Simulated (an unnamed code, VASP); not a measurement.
## Se: VASP beside the unnamed code

```
CELL_PARAMETERS angstrom
2.84839 0.00000 0.00000
0.00000 2.84839 0.00000
0.00000 0.00000 2.84839
ATOMIC_POSITIONS crystal
Se 0.00000 0.00000 0.00000
```

Alike in both runs: functional revPBE; k mesh 11 × 11 × 11; occupations fermi-dirac, width 0.1 eV; no spin polarisation.

The unnamed code relaxed the structure, and its values are those at the end. VASP's run is a single point on that final structure, the one shown.

|  | VASP | unnamed code |
| --- | --- | --- |
| version | VASP 6.6.1 | unnamed code |
| potentials or method | VASP PAW PBE potentials, release 64 (Se) | plane waves (420 eV) with PAW, scalar-relativistic |
| plane-wave cutoff (eV) | 500 | 420 |
| valence electrons in the cell | 6 | 16 |

```tsv
	VASP	unnamed code	unnamed code less VASP
pressure (GPa)	0.0	0.0	+0.01
```

VASP's potentials were made for PBE, not for revPBE. With one functional, cell and mesh, what is left measures potentials, basis and numerics. VASP's potentials hold 6 valence electrons a cell and the unnamed code's 16, so a difference there can come from the potentials and not from the codes.
